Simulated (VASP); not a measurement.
A run of VASP 6.6.1:

File POSCAR:

```
Al4As3N
1.0
    6.1660566195      0.0000000000     -0.0182427539
    0.0000000000      3.7646291643      0.0000000000
   -0.0193597702      0.0000000000      6.5770381088
N As Al
1 3 4
Direct
   -0.0027647305      0.0000000000      0.3371776026
    0.0001187706      0.5000000000      0.8381608007
    0.4955478813      0.5000000000      0.1829119577
    0.5076502674      0.0000000000      0.6461874574
    0.3089082190      0.0000000000      0.3313618310
    0.3916586800      0.5000000000      0.8341308732
    0.8993875305      0.5000000000      0.2117867745
    0.8994933817      0.0000000000      0.6182827029
```

Contents of INCAR.step1:

```
SYSTEM = Al4As3N
PREC     = Accurate       ! precision mode
ENCUT    = 660            ! plane-wave cutoff, eV
ISMEAR   = -1             ! smearing method
SIGMA    = 0.02           ! smearing width, eV
LREAL    = .False.        ! projectors in reciprocal space
LASPH    = .True.         ! aspherical terms in the spheres
NELM     = 120            ! most SCF steps
NBANDS   = 26             ! bands
GGA      = PE             ! functional
ALGO     = Normal         ! electronic algorithm
EDIFF    = 1E-5           ! SCF threshold, eV
LWAVE    = .True.         ! write WAVECAR
LCHARG   = .False.        ! write CHGCAR
GGA_COMPAT= .False.
```

File INCAR.step2:

```
SYSTEM = Al4As3N
PREC     = Accurate       ! precision mode
ENCUT    = 660            ! plane-wave cutoff, eV
EDIFF    = 1E-6           ! SCF threshold, eV
ISMEAR   = -1             ! smearing method
SIGMA    = 0.02           ! smearing width, eV
LREAL    = .False.        ! projectors in reciprocal space
LASPH    = .True.         ! aspherical terms in the spheres
NELM     = 120            ! most SCF steps
ALGO     = Normal         ! electronic algorithm
ISIF     = 2              ! what is computed and relaxed
LWAVE    = .False.        ! write WAVECAR
LCHARG   = .True.         ! write CHGCAR
METAGGA  = R2SCAN         ! meta-GGA
LMIXTAU  = .True.       
LELF     = .True.         ! ELF
LVHAR    = .True.       
NBANDS   = 26             ! bands
ISTART   = 1            
GGA_COMPAT= .False.
```

Contents of KPOINTS:

```
regular mesh
0
Gamma
  4 6 4
  0 0 0
```

Potentials or basis: VASP PAW PBE potentials, release 64 (N, As, Al).

The run is started by

```sh
$ cat potpaw_PBE.64/N/POTCAR potpaw_PBE.64/As/POTCAR potpaw_PBE.64/Al/POTCAR > POTCAR
$ cp INCAR.step1 INCAR
$ mpirun -np 1 vasp_std > vasp.out
$ cp INCAR.step2 INCAR
$ mpirun -np 1 vasp_std > vasp.out
```

Hardware: 1 thread of Oxide Virtual Turin-like Processor, on a shared host.

Question: Estimate the wall time of this run.

Answer: Run time: 17 min on 1 thread of Oxide Virtual Turin-like Processor, on a shared host, peak memory 0.44 GiB. Counts: k points 40.
